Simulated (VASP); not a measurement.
Write the native input for VASP 6.6.1 that does the following.

- Task: single point
- Functional: PBE
- Potentials or basis: VASP PAW PBE potentials, release 64 (B)
- Cutoff: 500 eV
- k mesh: 14 × 14 × 13
- Occupations: fermi-dirac, width 0.1 eV
- Spin: no spin polarisation
- Dipole correction: no
- Further INCAR settings: ALGO = Normal; EDIFF = 1e-06; NBANDS = 12

The structure of B lies in POSCAR:

```
B
1.0
    2.8628080478      0.0000000000      0.0000000000
   -1.4314040239      2.4792644955      0.0000000000
    0.0000000000      0.0000000000      2.8258455329
B
3
Direct
    0.0000000000      0.0000000000      0.0000000000
    0.3333333333      0.6666666667      0.5000000000
    0.6666666667      0.3333333333      0.5000000000
```

This isn't the form of B at room conditions, which is rhombohedral.

These files were run (other wordings do the same):

INCAR

```
PREC = Accurate
ENCUT = 500
EDIFF = 1E-6
ISMEAR = -1
SIGMA = 0.1
LREAL = False
LASPH = True
NELM = 120
ALGO = Normal
ISIF = 2
LWAVE = False
LCHARG = True
GGA = PE
LELF = True
LVHAR = True
NBANDS = 12
GGA_COMPAT = False
```

KPOINTS

```
regular mesh
0
Gamma
  14 14 13
```

Potentials or basis: VASP PAW PBE potentials, release 64 (B).

Launch:

```sh
$ cat potpaw_PBE.64/B/POTCAR > POTCAR
$ mpirun -np 1 vasp_std > vasp.out
```

It gave:

| Item | Value |
| --- | --- |
| Pressure | 0.1 GPa |
| Band gap on the k mesh | zero (an odd number of electrons rules out a gap without spin polarisation) |

Caveat: an odd number of electrons without spin polarisation forces a metal; a magnetic or distorted state may lie lower.

Wall time 24 s on 1 thread of Intel Xeon 8481C, on a shared host, peak memory 0.15 GiB.
